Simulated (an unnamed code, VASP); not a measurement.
Li3H2: VASP beside the unnamed code

```
Li H
1.0
    -1.38839    1.38839    6.23543
     1.38839   -1.38839    6.23543
     1.38839    1.38839   -6.23543
Li H
3 2
Direct
  0.40000 0.40000 0.00000
  0.60000 0.60000 0.00000
  0.00000 0.00000 0.00000
  0.20000 0.20000 0.00000
  0.80000 0.80000 0.00000
```

Change from the starting cell: species swapped into the Nb3Au2 type (I4/mmm, No. 139).

Alike in both runs: task relaxation of cell and atoms; functional PBE; k mesh 8 × 8 × 8; occupations gaussian, width 0.1 eV; no spin polarisation.

|  | VASP | unnamed code |
| --- | --- | --- |
| version | VASP 6.6.1 | unnamed code |
| potentials or method | VASP PAW PBE potentials, release 64 (Li_sv, H) | scalar-relativistic, plane waves, PAW |
| plane-wave cutoff (eV) | 600 | 420 |
| valence electrons in the cell | 11 | 11 |

|  | VASP | unnamed code | unnamed code less VASP |
| --- | --- | --- | --- |
| gap on the k mesh at the Fermi level, each at its own relaxed structure (eV) | none | none | - |
| relaxed volume (Å³/atom) | 9.87 | 10.04 | +0.171 |
| relaxed length of the cell vector where the two differ most in proportion (Å) | 6.439 | 6.509 | +0.0704 |

A gap of «none» marks a metal or a gap that the smearing closes.

The k mesh is coarse, so the values compare programs but aren't converged. Noted on VASP's run: the cutoff is under 1.25 times that of the potentials, so the pressure is a little rough.

Time and hardware:

- unnamed code: 16 s of wall time on 1 thread of an AMD EPYC 7R13 (Zen 3), started by `dft run input.yaml --threads 1 --pin off --max-ram 2048MiB --backend cpu --events-out ev --progress --plain --runs-dir out`.

Each time is that of a single run on a shared host, so it is rough. The unnamed code's time covers its whole relaxation, of 8 steps. The unnamed code was a development build. These times show the scale of the cost.
